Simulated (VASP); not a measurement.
# InP in VASP: relaxation of the atoms with PBE+D3(BJ)

Aim: the relaxation of the atoms of InP with PBE+D3(BJ).

Program: VASP 6.6.1. These are calculated values, not measurements. Logs are shortened: lines on timing, memory, paths and dates and some standing lists are left out, and cuts for length are marked.

### Step 1. The cell of the first run

The cell holds a slab with vacuum, 16 atoms: a = 8.335 Å, b = 5.894 Å, c = 22.251 Å, α = 90.00°, β = 90.00°, γ = 90.00°.

### Step 2. Relaxation of the atoms, PBE+D3(BJ)

INCAR

```
SYSTEM = InP
PREC     = Accurate       ! precision mode
ENCUT    = 520            ! plane-wave cutoff, eV
EDIFF    = 1E-7           ! SCF threshold, eV
ISMEAR   = 0              ! smearing method
SIGMA    = 0.05           ! smearing width, eV
LREAL    = Auto         
LASPH    = .TRUE.         ! aspherical terms in the spheres
NELM     = 60             ! most SCF steps
ALGO     = Normal         ! electronic algorithm
ISIF     = 2              ! what is computed and relaxed
LWAVE    = .FALSE.        ! write WAVECAR
LCHARG   = .FALSE.        ! write CHGCAR
LDIPOL   = .TRUE.       
IDIPOL   = 3            
DIPOL    = 0.5 0.5 0.500
GGA      = PE             ! functional
IVDW     = 12             ! dispersion correction
IBRION   = 2              ! ionic algorithm
NSW      = 90             ! ionic steps
EDIFFG   = -0.03          ! ionic threshold
KPAR     = 2
```

KPOINTS

```
regular mesh
0
G
  2 3 1
  0 0 0
```

POSCAR

```
InP
1.0
    8.3347933232      0.0000000000      0.0000000000
    0.0000000000      5.8935888786      0.0000000000
    0.0000000000      0.0000000000     22.2510949924
In P
8 8
Selective dynamics
Direct
    0.2500000000      0.5000000000      0.3595328681  F F F
    0.7500000000      0.5000000000      0.3595328681  F F F
    0.5000000000      0.0000000000      0.4531776227  F F F
    0.0000000000      0.0000000000      0.4531776227  F F F
    0.7500000000      0.5000000000      0.5468223773  T T T
    0.2500000000      0.5000000000      0.5468223773  T T T
    0.0000000000      0.0000000000      0.6404671319  T T T
    0.5000000000      0.0000000000      0.6404671319  T T T
    0.5000000000      0.2500000000      0.3595328681  F F F
    0.0000000000      0.2500000000      0.3595328681  F F F
    0.7500000000      0.7500000000      0.4531776227  F F F
    0.2500000000      0.7500000000      0.4531776227  F F F
    0.0000000000      0.2500000000      0.5468223773  T T T
    0.5000000000      0.2500000000      0.5468223773  T T T
    0.2500000000      0.7500000000      0.6404671319  T T T
    0.7500000000      0.7500000000      0.6404671319  T T T
```

Potentials or basis: VASP PAW PBE potentials, release 64 (In_d, P).

On the command line:

```
$ cat potpaw_PBE.64/In_d/POTCAR potpaw_PBE.64/P/POTCAR > POTCAR
$ mpirun -np 4 vasp_std > vasp.out
```

OUTCAR:

```text
SYSTEM = InP
   PREC = Accurate
   ENCUT = 520
   EDIFF = 1E-7
   ISMEAR = 0
   LREAL = Auto
   LASPH = .TRUE.
   NELM = 60
   ISIF = 2
   GGA = PE
   IVDW = 12
   IBRION = 2
   NSW = 90
   EDIFFG = -0.03
 IVDW          = 12

 ion  position               nearest neighbor table
   1  0.250  0.500  0.360-  12 2.55  10 2.55   9 2.55
   2  0.750  0.500  0.360-  11 2.55  10 2.55   9 2.55
   3  0.500  0.000  0.453-   9 2.55  14 2.55  12 2.55  11 2.55
   4  0.000  0.000  0.453-  10 2.55  13 2.55  12 2.55  11 2.55
   5  0.750  0.500  0.547-  16 2.55  11 2.55  14 2.55  13 2.55
   6  0.250  0.500  0.547-  15 2.55  12 2.55  14 2.55  13 2.55
   7  0.000  0.000  0.640-  13 2.55  15 2.55  16 2.55
   8  0.500  0.000  0.640-  14 2.55  15 2.55  16 2.55
   9  0.500  0.250  0.360-   3 2.55   2 2.55   1 2.55
  10  0.000  0.250  0.360-   4 2.55   2 2.55   1 2.55
  11  0.750  0.750  0.453-   2 2.55   5 2.55   4 2.55   3 2.55
  12  0.250  0.750  0.453-   1 2.55   6 2.55   4 2.55   3 2.55
  13  0.000  0.250  0.547-   7 2.55   4 2.55   6 2.55   5 2.55
  14  0.500  0.250  0.547-   8 2.55   3 2.55   6 2.55   5 2.55
  15  0.250  0.750  0.640-   6 2.55   7 2.55   8 2.55
  16  0.750  0.750  0.640-   5 2.55   7 2.55   8 2.55
[... 8 lines left out ...]
 A1 = (   0.0000000000,  -5.8935888786,   0.0000000000)
 A2 = (   8.3347933232,   0.0000000000,   0.0000000000)
 A3 = (   0.0000000000,   0.0000000000,  22.2510949924)

Analysis of symmetry for initial positions (statically):
=====================================================================
 Subroutine PRICEL returns following result:

  LATTYP: Found a simple orthorhombic cell.
 ALAT       =     4.1673966616
 B/A-ratio  =     1.4142135624
 C/A-ratio  =     5.3393273545
[... 12 lines left out ...]
 Subroutine GETGRP returns: Found  4 space group operations
 (whereof  2 operations were pure point group operations)
 out of a pool of  8 trial point group operations.

The static configuration has the point symmetry C_1h.
 The point group associated with its full space group is C_2v.

Analysis of symmetry for dynamics (positions and initial velocities):
=====================================================================
 Subroutine PRICEL returns following result:

  LATTYP: Found a simple orthorhombic cell.
 ALAT       =     4.1673966616
 B/A-ratio  =     1.4142135624
 C/A-ratio  =     5.3393273545
[... 12 lines left out ...]
 Subroutine GETGRP returns: Found  4 space group operations
 (whereof  2 operations were pure point group operations)
 out of a pool of  8 trial point group operations.

The dynamic configuration has the point symmetry C_1h.
 The point group associated with its full space group is C_2v.

Analysis of constrained symmetry for selective dynamics:
=====================================================================
 Subroutine PRICEL returns following result:

  LATTYP: Found a simple orthorhombic cell.
 ALAT       =     4.1673966616
 B/A-ratio  =     1.4142135624
 C/A-ratio  =     5.3393273545
[... 12 lines left out ...]
 Subroutine GETGRP returns: Found  2 space group operations
 (whereof  2 operations were pure point group operations)
 out of a pool of  8 trial point group operations.

The constrained configuration has the point symmetry C_1h.

 Subroutine INISYM returns: Found  2 space group operations
 (whereof  2 operations are pure point group operations),
 and found     2 'primitive' translations

----------------------------------------------------------------------------------------

                                     Primitive cell

  volume of cell :     546.5074

  direct lattice vectors                    reciprocal lattice vectors
     4.167396662  0.000000000  0.000000000     0.239957960  0.000000000  0.000000000
     0.000000000  5.893588879  0.000000000     0.000000000  0.169675900  0.000000000
     0.000000000  0.000000000 22.251094992     0.000000000  0.000000000  0.044941609

  length of vectors
[... 59 lines left out ...]
   dimension x,y,z NGXF=   128 NGYF=   96 NGZF=  336
   ions per type =               8   8
   NGX,Y,Z   is equivalent  to a cutoff of  12.77, 13.54, 12.55 a.u.
   NGXF,Y,Z  is equivalent  to a cutoff of  25.53, 27.08, 25.10 a.u.
 SYSTEM =  InP
   PREC   = accura    normal or accurate (medium, high low for compatibility)
   ISTART =      0    job   : 0-new  1-cont  2-samecut
   ICHARG =      2    charge: 1-file 2-atom 10-const
   ISPIN  =      1    spin polarized calculation?
   LNONCOLLINEAR =      F non collinear calculations
   LSORBIT =      F    spin-orbit coupling
   LASPH  =      T    aspherical Exc in radial PAW
   ENCUT  =  520.0 eV  38.22 Ry    6.18 a.u.  15.50 10.96 41.37*2*pi/ulx,y,z
   NELM   =     60;   NELMIN=  2; NELMDL= -5     # of ELM steps
   EDIFF  = 0.1E-06   stopping-criterion for ELM
   LREAL  =      T    real-space projection
   EDIFFG = -.3E-01   stopping-criterion for IOM
   NSW    =     90    number of steps for IOM
   IBRION =      2    ionic relax: 0-MD 1-quasi-New 2-CG
   NFREE  =      1    steps in history (QN), initial steepest desc. (CG)
   ISIF   =      2    stress and relaxation
   ISYM   =      2    0-nonsym 1-usesym 2-fastsym
   POTIM  = 0.5000    time-step for ionic-motion
   TEBEG  =    0.0;   TEEND  =   0.0 temperature during run
   PSTRESS=    0.0 pullay stress
   NELECT =     144.0000    total number of electrons
   NUPDOWN=      -1.0000    fix difference up-down
   EMIN   =  10.00;   EMAX   =-10.00  energy-range for DOS
   EFERMI =   0.00;   METHOD = LEGACY
   ISMEAR =     0;   SIGMA  =   0.05  broadening in eV -4-tet -1-fermi 0-gaus
   EFERMI_NEDOS =   21; number of points for ismear=-14 and -15
   IALGO  =     38    algorithm
   IMIX   =      4    mixing-type and parameters
     AMIX     =   0.40;   BMIX     =  1.00
     AMIX_MAG =   1.60;   BMIX_MAG =  1.00
  volume/ion in A,a.u.               =      68.31       461.00
  Fermi-wavevector in a.u.,A,eV,Ry     =   0.833017  1.574173  9.441309  0.693917
  Thomas-Fermi vector in A             =   1.946170
   LORBIT       =      0    0 simple, 1 ext, 2 COOP (PROOUT), +10 PAW based schemes
   GGA     = PE    functional components
   LHFCALC =     F    Hartree Fock is set to
   AEXX    =    0.0000 exact exchange contribution
   IVDW    =    12    specifies the selected vdW correction
   LEPSILON=     F    determine dielectric tensor
   LRPA    =     F    only Hartree local field effects (RPA)
 conjugate gradient relaxation of ions
 non-spin polarized calculation
 Gauss-broadening in eV      SIGMA  =   0.05
  energy-cutoff  :      520.00
  volume of cell :     1093.01
 maximum number of plane-waves:     29532
 NGX is ok and might be reduce to    64

--------------------------------------- Ionic step        1  -------------------------------------------

 number of electron     144.0000006 magnetization

 Free energy of the ion-electron system (eV)
  ---------------------------------------------------
  ext. energy  EPLUGINS =         0.00000000
  ---------------------------------------------------
  free energy    TOTEN  =       -61.34331817 eV

  energy without entropy =      -61.34331817  energy(sigma->0) =      -61.34331817

------------------------ aborting loop because EDIFF is reached ----------------------------------------

 vacuum level on the upper side and lower side of the slab       (xc-potential included)        -0.044        -0.044

 Edisp (eV)   -3.52488

 E8    (eV) :    -1.6219

  FORCE on cell =-STRESS in cart. coord.  units (eV):
  Direction    XX          YY          ZZ          XY          YZ          ZX
  --------------------------------------------------------------------------------------
  -------------------------------------------------------------------------------------
  Total      -2.28923    -4.28225     1.70056     0.00000     0.00000     0.00000
  in kB      -3.35562    -6.27707     2.49274     0.00000     0.00000     0.00000
  external pressure =       -2.38 kB  Pullay stress =        0.00 kB
[... 31 lines left out ...]
  FREE ENERGIE OF THE ION-ELECTRON SYSTEM (eV)
  ---------------------------------------------------
  free  energy   TOTEN  =       -64.8681982406 eV

  energy  without entropy=      -64.8681982406  energy(sigma->0) =      -64.86819824

 dipolmoment           0.000000      0.000000     -0.001394 electrons x Angstroem

--------------------------------------- Ionic step        2  -------------------------------------------

 number of electron     143.9999990 magnetization

------------------------ aborting loop because EDIFF is reached ----------------------------------------
[... 97 lines left out ...]
  FREE ENERGIE OF THE ION-ELECTRON SYSTEM (eV)
  ---------------------------------------------------
  free  energy   TOTEN  =       -65.4865047960 eV

  energy  without entropy=      -65.4865047960  energy(sigma->0) =      -65.48650480

[... ionic steps 4 to 19 ...]

--------------------------------------- Ionic step       20  -------------------------------------------

 number of electron     144.0000001 magnetization

------------------------ aborting loop because EDIFF is reached ----------------------------------------
[... 103 lines left out ...]
--------------------------------------- Ionic step       22  -------------------------------------------

 number of electron     144.0000007 magnetization

 dipolmoment           0.000000      0.000000      0.074821 electrons x Angstroem

 Free energy of the ion-electron system (eV)
  ---------------------------------------------------
  ext. energy  EPLUGINS =         0.00000000
  ---------------------------------------------------
  free energy    TOTEN  =       -62.33094248 eV

  energy without entropy =      -62.33094248  energy(sigma->0) =      -62.33094248

 E-fermi :  -1.0041     XC(G=0):  -4.1009

 val. band max:       -1.2267553896   @ k =   0.0000   0.0000   0.0000
 cond. band min:      -0.4916308074   @ k =   0.0000   0.0000   0.0000
 fundamental gap:      0.7351245822
 Fermi energy:        -1.0041039524

 k-point     1 :       0.0000    0.0000    0.0000
  band No.  band energies     occupation
      1     -15.6060      2.00000
      2     -15.5890      2.00000
      3     -15.5467      2.00000
      4     -15.5421      2.00000
      5     -15.5211      2.00000
      6     -15.5135      2.00000
[... 337 lines left out ...]
     83       3.0002      0.00000
     84       3.0002      0.00000
 [bands above 84 left out]

------------------------ aborting loop because EDIFF is reached ----------------------------------------

 vacuum level on the upper side and lower side of the slab       (xc-potential included)         0.021        -0.258

 Edisp (eV)   -3.53181

 E8    (eV) :    -1.6269

  FORCE on cell =-STRESS in cart. coord.  units (eV):
  Direction    XX          YY          ZZ          XY          YZ          ZX
  --------------------------------------------------------------------------------------
  -------------------------------------------------------------------------------------
  Total      -1.91875    -3.25296     0.57456     0.00000     2.77326     0.00000
  in kB      -2.81256    -4.76830     0.84221     0.00000     4.06514     0.00000
  external pressure =       -2.25 kB  Pullay stress =        0.00 kB
[... 31 lines left out ...]
  FREE ENERGIE OF THE ION-ELECTRON SYSTEM (eV)
  ---------------------------------------------------
  free  energy   TOTEN  =       -65.8627486288 eV

  energy  without entropy=      -65.8627486287  energy(sigma->0) =      -65.86274863

 reached required accuracy - stopping structural energy minimisation

 vacuum level on the upper side and lower side of the slab         3.738         3.451
```

Wall time 31 min (4 MPI ranks of AMD EPYC 9R45 (Zen 5), shared host); peak memory 0.7 GiB.

What came out:

* Free energy: -65.8627 eV
* Energy gained by relaxing: 62.2 meV/atom
* Ionic steps: 22
* Band gap on the k mesh: 0.74 eV
* Dispersion energy per atom: -0.221 eV

Step by step:
```tsv
step	energy change (eV)	largest force on free atoms (eV/Å)	pressure (GPa)
1	0.0000	1.3167	-0.24
2	-0.2720	1.0556	-0.22
3	-0.6183	0.9254	-0.16
4	-0.8407	0.5907	-0.24
5	-0.9390	0.4304	-0.34
6	-0.9633	0.2340	-0.34
7	-0.9655	0.2154	-0.34
8	-0.9768	0.0966	-0.35
9	-0.9784	0.0745	-0.35
10	-0.9786	0.0894	-0.35
11	-0.9816	0.0687	-0.32
12	-0.9830	0.1002	-0.30
13	-0.9856	0.0886	-0.29
14	-0.9882	0.0732	-0.27
15	-0.9900	0.1123	-0.23
16	-0.9901	0.1031	-0.24
17	-0.9920	0.0599	-0.23
18	-0.9928	0.0778	-0.21
19	-0.9929	0.0658	-0.22
20	-0.9938	0.0462	-0.22
21	-0.9941	0.0414	-0.22
22	-0.9946	0.0281	-0.22
```

Final structure:
```cif
data_structure
_symmetry_space_group_name_H-M 'P 1'
_symmetry_Int_Tables_number 1
_cell_length_a 8.3348
_cell_length_b 5.8936
_cell_length_c 22.2511
_cell_angle_alpha 90.000
_cell_angle_beta 90.000
_cell_angle_gamma 90.000
_cell_volume 1093.01
loop_
_atom_site_label
_atom_site_type_symbol
_atom_site_fract_x
_atom_site_fract_y
_atom_site_fract_z
_atom_site_occupancy
In1 In 0.25000 0.50000 0.35953 1
In2 In 0.75000 0.50000 0.35953 1
In3 In 0.50000 0.00000 0.45318 1
In4 In 0.00000 0.00000 0.45318 1
In5 In 0.75000 0.50547 0.55115 1
In6 In 0.25000 0.50547 0.55115 1
In7 In 0.00000 0.94094 0.62276 1
In8 In 0.50000 0.94094 0.62276 1
P1 P 0.50000 0.25000 0.35953 1
P2 P 0.00000 0.25000 0.35953 1
P3 P 0.75000 0.75000 0.45318 1
P4 P 0.25000 0.75000 0.45318 1
P5 P 0.00000 0.25699 0.54701 1
P6 P 0.50000 0.25699 0.54701 1
P7 P 0.25000 0.72495 0.65108 1
P8 P 0.75000 0.72495 0.65108 1
```

Levels at points of the mesh, in eV from the valence-band top:
```csv
k point,band 68,band 69,band 70,band 71,band 72,band 73,band 74,band 75,band 76,band 77
"(0.00, 0.00, 0.00)",-0.79,-0.36,-0.18,-0.17,0.00,0.74,1.00,1.39,1.89,2.09
"(0.50, 0.00, 0.00)",-1.26,-0.75,-0.75,-0.17,-0.17,1.08,1.08,2.13,2.13,2.59
```

Caveat: semilocal functionals underestimate gaps, and a narrow one can read as zero; spin-orbit coupling is left out, which moves the levels of the heavy elements.
